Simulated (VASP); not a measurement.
CdF2:

```
Cd F
1.0
     0.00000    2.69400    2.69400
     2.69400    0.00000    2.69400
     2.69400    2.69400    0.00000
Cd F
1 2
Direct
  0.00000 0.00000 0.00000
  0.75000 0.75000 0.75000
  0.25000 0.25000 0.25000
```

Program: VASP 6.6.1. Alike in all runs: task single point; potentials or basis VASP PAW PBE potentials, release 64 (Cd, F); no spin polarisation; cell as given; cutoff (eV) 520; smearing fermi-dirac 0.05 eV.

Question: Order these runs on this cell by their pressure, lowest first.
A. level r2SCAN-based global hybrid with 50 % exact exchange; k mesh 5 × 5 × 5; grid for exact exchange (PRECFOCK) Normal; share of exact exchange 0.5
B. level PBE; k mesh 7 × 7 × 7
C. level HSE06; k mesh 5 × 5 × 5; grid for exact exchange (PRECFOCK) Normal; share of exact exchange 0.25; screening parameter 0.2079 1/Å

Answer: A (-2.3 GPa), C (2.7 GPa), B (6.2 GPa).

Caveats: the PAW data sets were made with another functional, which shifts forces and pressure a little (at least some runs); the cell stands under pressure (at least some runs).

Cost: 3 timed runs behind this (inputs of 3 atoms) took 17 s to 52 min of wall time each, on one MPI rank of Intel Xeon Platinum 8259CL (Skylake/Cascade Lake) or virtual AMD Turin. The hosts were shared, so the times are rough.
